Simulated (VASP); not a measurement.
# CuMo in VASP: further runs

The runs below take CuMo through single point, with PBE.

Everything below comes from runs of VASP 6.6.1. Logs are shortened: lines on timing, memory, paths and dates and some standing lists are left out, and cuts for length are marked.

## Step 1: The cell of the first run

Symmetry: P-6m2, No. 187, hexagonal system. Conventional cell: a = 2.677 Å, b = 2.677 Å, c = 4.568 Å, α = 90.00°, β = 90.00°, γ = 120.00°. Within 3.5 Å of Cu (site symmetry -6m2) lie 6 Cu at 2.68 Å and 6 Mo at 2.76 Å. Within 3.5 Å of Mo (site symmetry -6m2) lie 6 Mo at 2.68 Å and 6 Cu at 2.76 Å.

The cell was generated, and may not be a known phase.

## Step 2: Single point, PBE

INCAR reads:

```
SYSTEM = CuMo
  PREC = Accurate
  ENCUT = 520
  EDIFF = 1E-6
  ISMEAR = 0
  SIGMA = 0.1
  LREAL = .False.
  LASPH = .True.
  NELM = 100
  ALGO = Fast
  ISIF = 2
  LWAVE = .False.
  LCHARG = .False.
  GGA = PE
  NBANDS = 20
```

KPOINTS reads:

```
Automatic mesh
0
Gamma
  24 24 12
  0 0 0
```

POSCAR reads:

```
CuMo
1.0
    2.6772748130      0.0000000000      0.0000000000
   -1.3386374065      2.3185880010      0.0000000000
    0.0000000000      0.0000000000      4.5679774062
Cu Mo
1 1
Direct
    0.6666666667      0.3333333333      0.5000000000
    0.0000000000      0.0000000000      0.0000000000
```

Potentials or basis: VASP PAW PBE potentials, release 64 (Cu, Mo_sv).

Launch:

```bash
$ cat potpaw_PBE.64/Cu/POTCAR potpaw_PBE.64/Mo_sv/POTCAR > POTCAR
$ mpirun -np 1 vasp_std > vasp.out
```

OUTCAR:

```text
SYSTEM = CuMo
   PREC = Accurate
   ENCUT = 520
   EDIFF = 1E-6
   ISMEAR = 0
   LREAL = .False.
   LASPH = .True.
   NELM = 100
   ISIF = 2
   GGA = PE

 ion  position               nearest neighbor table
   1  0.667  0.333  0.500-   2 2.76   2 2.76   2 2.76   2 2.76   2 2.76   2 2.76
   2  0.000  0.000  0.000-   1 2.76   1 2.76   1 2.76   1 2.76   1 2.76   1 2.76

  LATTYP: Found a hexagonal cell.
 ALAT       =     2.6772748130
 C/A-ratio  =     1.7062041536

  Lattice vectors:

 A1 = (   2.6772748130,   0.0000000000,   0.0000000000)
 A2 = (  -1.3386374065,   2.3185880010,   0.0000000000)
 A3 = (   0.0000000000,   0.0000000000,   4.5679774062)

Analysis of symmetry for initial positions (statically):
=====================================================================
 Subroutine PRICEL returns:
 Original cell was already a primitive cell.

 Routine SETGRP: Setting up the symmetry group for a
 hexagonal supercell.

 Subroutine GETGRP returns: Found 12 space group operations
 (whereof 12 operations were pure point group operations)
 out of a pool of 24 trial point group operations.

The static configuration has the point symmetry D_3h.

Analysis of symmetry for dynamics (positions and initial velocities):
=====================================================================
 Subroutine PRICEL returns:
 Original cell was already a primitive cell.

 Routine SETGRP: Setting up the symmetry group for a
 hexagonal supercell.

 Subroutine GETGRP returns: Found 12 space group operations
 (whereof 12 operations were pure point group operations)
 out of a pool of 24 trial point group operations.

The dynamic configuration has the point symmetry D_3h.

 Subroutine INISYM returns: Found 12 space group operations
 (whereof 12 operations are pure point group operations),
 and found     1 'primitive' translations

----------------------------------------------------------------------------------------

                                     Primitive cell

  volume of cell :      28.3557

  direct lattice vectors                    reciprocal lattice vectors
     2.677274813  0.000000000  0.000000000     0.373514140  0.215648489  0.000000000
    -1.338637406  2.318588001  0.000000000     0.000000000  0.431296979  0.000000000
     0.000000000  0.000000000  4.567977406     0.000000000  0.000000000  0.218915268

  length of vectors
     2.677274813  2.677274813  4.567977406     0.431296979  0.431296979  0.218915268

  position of ions in fractional coordinates (direct lattice)
     0.666666667  0.333333333  0.500000000
     0.000000000  0.000000000  0.000000000

  ion indices of the primitive-cell ions
   primitive index   ion index
                 1           1
                 2           2

----------------------------------------------------------------------------------------

 KPOINTS: Automatic mesh

Automatic generation of k-mesh.
 Grid dimensions read from file:
 generate k-points for:   24   24   12

 Generating k-lattice:

  Cartesian coordinates                     Fractional coordinates (reciprocal lattice)
     0.015563089  0.008985354  0.000000000     0.041666667  0.000000000  0.000000000
     0.000000000  0.017970707  0.000000000     0.000000000  0.041666667  0.000000000
     0.000000000  0.000000000  0.018242939     0.000000000  0.000000000  0.083333333

  Length of vectors
     0.017970707  0.017970707  0.018242939

  Shift w.r.t. Gamma in fractional coordinates (k-lattice)
     0.000000000  0.000000000  0.000000000

 Subroutine IBZKPT returns following result:
 ===========================================

 Found    427 irreducible k-points:

 Following reciprocal coordinates:
            Coordinates               Weight
  0.000000  0.000000  0.000000      1.000000
  0.041667  0.000000  0.000000      6.000000
  0.083333 -0.000000  0.000000      6.000000
  0.125000  0.000000  0.000000      6.000000
  0.166667  0.000000  0.000000      6.000000
  0.208333  0.000000  0.000000      6.000000
[... 16 lines left out ...]
  0.416667  0.041667  0.000000     12.000000
  0.458333  0.041667  0.000000     12.000000
 [... further k-points ...]
   k-points           NKPTS =    427   k-points in BZ     NKDIM =    427   number of bands    NBANDS=     20
   number of dos      NEDOS =    301   number of ions     NIONS =      2
   total plane-waves  NPLWV =  14400
   dimension x,y,z NGX =    20 NGY =   20 NGZ =   36
   dimension x,y,z NGXF=    40 NGYF=   40 NGZF=   72
   ions per type =               1   1
   NGX,Y,Z   is equivalent  to a cutoff of  12.42, 12.42, 13.10 a.u.
   NGXF,Y,Z  is equivalent  to a cutoff of  24.84, 24.84, 26.20 a.u.
 SYSTEM =  CuMo
   PREC   = accura    normal or accurate (medium, high low for compatibility)
   ISTART =      0    job   : 0-new  1-cont  2-samecut
   ICHARG =      2    charge: 1-file 2-atom 10-const
   ISPIN  =      1    spin polarized calculation?
   LNONCOLLINEAR =      F non collinear calculations
   LSORBIT =      F    spin-orbit coupling
   LASPH  =      T    aspherical Exc in radial PAW
   ENCUT  =  520.0 eV  38.22 Ry    6.18 a.u.   4.98  4.98  8.49*2*pi/ulx,y,z
   NELM   =    100;   NELMIN=  2; NELMDL= -5     # of ELM steps
   EDIFF  = 0.1E-05   stopping-criterion for ELM
   LREAL  =      F    real-space projection
   EDIFFG = 0.1E-04   stopping-criterion for IOM
   NSW    =      0    number of steps for IOM
   IBRION =     -1    ionic relax: 0-MD 1-quasi-New 2-CG
   NFREE  =      0    steps in history (QN), initial steepest desc. (CG)
   ISIF   =      2    stress and relaxation
   ISYM   =      2    0-nonsym 1-usesym 2-fastsym
   POTIM  = 0.5000    time-step for ionic-motion
   TEBEG  =    0.0;   TEEND  =   0.0 temperature during run
   PSTRESS=    0.0 pullay stress
   NELECT =      25.0000    total number of electrons
   NUPDOWN=      -1.0000    fix difference up-down
   EMIN   =  10.00;   EMAX   =-10.00  energy-range for DOS
   EFERMI =   0.00;   METHOD = LEGACY
   ISMEAR =     0;   SIGMA  =   0.10  broadening in eV -4-tet -1-fermi 0-gaus
   EFERMI_NEDOS =   21; number of points for ismear=-14 and -15
   IALGO  =     68    algorithm
   IMIX   =      4    mixing-type and parameters
     AMIX     =   0.40;   BMIX     =  1.00
     AMIX_MAG =   1.60;   BMIX_MAG =  1.00
  volume/ion in A,a.u.               =      14.18        95.68
  Fermi-wavevector in a.u.,A,eV,Ry     =   1.569789  2.966471 33.527996  2.464238
  Thomas-Fermi vector in A             =   2.671619
   LORBIT       =      0    0 simple, 1 ext, 2 COOP (PROOUT), +10 PAW based schemes
   GGA     = PE    functional components
   LHFCALC =     F    Hartree Fock is set to
   AEXX    =    0.0000 exact exchange contribution
   IVDW    =     0    specifies the selected vdW correction
   LEPSILON=     F    determine dielectric tensor
   LRPA    =     F    only Hartree local field effects (RPA)
 non-spin polarized calculation
 RMM-DIIS sequential band-by-band and
 Gauss-broadening in eV      SIGMA  =   0.10
  energy-cutoff  :      520.00
  volume of cell :       28.36
 maximum number of plane-waves:       786
 NGX is ok and might be reduce to    20
   NGX =  9   NGY =  9   NGZ = 17

 number of electron      24.9999986 magnetization

 Free energy of the ion-electron system (eV)
  ---------------------------------------------------
  ext. energy  EPLUGINS =         0.00000000
  ---------------------------------------------------
  free energy    TOTEN  =       -13.97845069 eV

  energy without entropy =      -13.97065293  energy(sigma->0) =      -13.97455181

 E-fermi :   9.9304     XC(G=0): -12.8928

 val. band max:        9.9270844707   @ k =   0.3333   0.2500   0.1667
 cond. band min:       9.9365325000   @ k =   0.2917  -0.0000   0.0833
 fundamental gap:      0.0094480292
 Fermi energy:         9.9304166211

 k-point     1 :       0.0000    0.0000    0.0000
  band No.  band energies     occupation
      1     -51.0688      2.00000
      2     -25.2513      2.00000
      3     -24.2054      2.00000
      4     -24.2054      2.00000
      5       1.8331      2.00000
      6       4.9738      2.00000
[... 12 lines left out ...]
     19      27.1151      0.00000
     20      30.3821      0.00000

 k-point     2 :       0.0417    0.0000    0.0000
  band No.  band energies     occupation
      1     -51.0641      2.00000
      2     -25.2469      2.00000
      3     -24.2348      2.00000
      4     -24.2120      2.00000
      5       1.8904      2.00000
      6       5.0279      2.00000
[... 12 lines left out ...]
     19      27.2123      0.00000
     20      29.5414      0.00000

 k-point     3 :       0.0833   -0.0000    0.0000
  band No.  band energies     occupation
      1     -51.0505      2.00000
      2     -25.2340      2.00000
      3     -24.3206      2.00000
      4     -24.2311      2.00000
      5       2.0597      2.00000
      6       5.1800      2.00000
[... 12 lines left out ...]
     19      27.4891      0.00000
     20      27.7840      0.00000

 k-point     4 :       0.1250    0.0000    0.0000
  band No.  band energies     occupation
      1     -51.0287      2.00000
      2     -25.2135      2.00000
      3     -24.4557      2.00000
      4     -24.2615      2.00000
      5       2.3335      2.00000
      6       5.3974      2.00000
[... 12 lines left out ...]
     19      26.5479      0.00000
     20      27.8805      0.00000

 k-point     5 :       0.1667    0.0000    0.0000
  band No.  band energies     occupation
      1     -51.0002      2.00000
      2     -25.1867      2.00000
      3     -24.6291      2.00000
      4     -24.3009      2.00000
      5       2.7005      2.00000
      6       5.6219      2.00000
[... 12 lines left out ...]
     19      26.8869      0.00000
     20      26.9939      0.00000
[... 353 lines left out ...]
      6       5.5676      2.00000
[... 12 lines left out ...]
     19      23.1469      0.00000
     20      24.3766      0.00000

 k-point    22 :       0.3750    0.0417    0.0000
  band No.  band energies     occupation
      1     -50.8171      2.00000
      2     -25.6492      2.00000
      3     -25.0149      2.00000
      4     -24.5581      2.00000
      5       5.0657      2.00000
      6       5.5087      2.00000
[... 12 lines left out ...]
     19      22.6500      0.00000
     20      23.9707      0.00000

 k-point    23 :       0.4167    0.0417    0.0000
  band No.  band energies     occupation
      1     -50.7985      2.00000
      2     -25.7462      2.00000
      3     -24.9975      2.00000
      4     -24.5827      2.00000
      5       5.0819      2.00000
      6       5.5384      2.00000
[... 12 lines left out ...]
     19      22.2731      0.00000
     20      23.6955      0.00000

 k-point    24 :       0.4583    0.0417    0.0000
  band No.  band energies     occupation
      1     -50.7889      2.00000
      2     -25.7961      2.00000
      3     -24.9885      2.00000
      4     -24.5953      2.00000
      5       5.0550      2.00000
      6       5.5126      2.00000
[... 12 lines left out ...]
     19      22.0637      0.00000
     20      23.5556      0.00000

 [... further k-points ...]

------------------------ aborting loop because EDIFF is reached ----------------------------------------

  FORCE on cell =-STRESS in cart. coord.  units (eV):
  Direction    XX          YY          ZZ          XY          YZ          ZX
  --------------------------------------------------------------------------------------
  -------------------------------------------------------------------------------------
  Total        0.0104755      0.0104755      0.0667704      0.0000000      0.0000000      0.0000000
  in kB        0.5918970      0.5918970      3.7727181      0.0000000      0.0000000      0.0000000
  external PRESSURE =       1.6521707 kB  Pullay stress =       0.0000000 kB

 VOLUME and BASIS-vectors are now :
 -----------------------------------------------------------------------------
  energy-cutoff  :      520.00
  volume of cell :       28.36
      direct lattice vectors                 reciprocal lattice vectors
     2.677274813  0.000000000  0.000000000     0.373514140  0.215648489  0.000000000
    -1.338637406  2.318588001  0.000000000     0.000000000  0.431296979  0.000000000
     0.000000000  0.000000000  4.567977406     0.000000000  0.000000000  0.218915268

 POSITION                                       TOTAL-FORCE (eV/Angst)
 -----------------------------------------------------------------------------------
      1.33864      0.77286      2.28399        -0.000000      0.000000      0.000000
      0.00000      0.00000      0.00000         0.000000     -0.000000      0.000000
 -----------------------------------------------------------------------------------
    total drift:                               -0.000002      0.000001      0.000000

  FREE ENERGIE OF THE ION-ELECTRON SYSTEM (eV)
  ---------------------------------------------------
  free  energy   TOTEN  =       -13.9784506897 eV

  energy  without entropy=      -13.9706529259  energy(sigma->0) =      -13.97455181
```

Run time: 7.8 min. Hardware: 1 thread of AMD EPYC 7R13, shared host; peak memory 0.34 GiB.

Results:

| Quantity | Value |
| --- | --- |
| Free energy | -13.9785 eV |
| Pressure | 0.2 GPa |
| Band gap on the k mesh | zero (an odd number of electrons rules out a gap without spin polarisation) |

Stress tensor (GPa, compression positive):
```
0.06 0.00 0.00
0.00 0.06 0.00
0.00 0.00 0.38
```

(Part 1 of 2 ends here.)

The gap in the log of VASP goes by the Fermi energy; the results here count the filled bands.